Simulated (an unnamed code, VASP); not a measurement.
**One calculation of Pb, two programs**

```
CELL_PARAMETERS angstrom
0.00000 3.48426 3.48426
3.48426 0.00000 3.48426
3.48426 3.48426 0.00000
ATOMIC_POSITIONS crystal
Pb 0.25000 0.25000 0.25000
Pb 0.00000 0.00000 0.00000
```

Change from the starting cell: volume scaled by 1.04.

Alike in both runs: task single point; functional PBEsol; k mesh 7 × 7 × 7; occupations fermi-dirac, width 0.05 eV; no spin polarisation.

|  | VASP | unnamed code |
| --- | --- | --- |
| version | VASP 6.6.1 | unnamed code |
| potentials or method | VASP PAW PBE potentials, release 64 (Pb_d), cutoff 520 eV | all-electron LAPW, scalar-relativistic |

The unnamed code gave:

```
gap on the k mesh at the Fermi level (eV) : none
pressure (GPa)                            : -0.7
```

Problem. What did VASP give for the same quantities?

Solution. gap on the k mesh at the Fermi level (eV): none; pressure (GPa): -0.8.

VASP's potentials were made for PBE, not for PBEsol. A gap of «none» marks a metal or a gap that the smearing closes. The unnamed code ran all-electron here, and VASP with PAW potentials.

Neither program's run includes spin-orbit coupling.

Time and hardware:

|  | VASP | unnamed code |
| --- | --- | --- |
| wall time | not given | 15 s |
| run on | 1 core | 1 thread |
| processor | Intel Xeon Platinum 8488C (Sapphire Rapids) | Arm Neoverse V1 |
| launch command | `mpirun -np 1 vasp_std > vasp.out` | `dft run input.yaml --threads 1 --pin off --max-ram 3072MiB --backend cpu --events-out ev --progress --plain --runs-dir out` |

Each run was timed once on a host shared with other jobs, which can slow it. A time includes anything else that the run computed. The unnamed code was a development build.
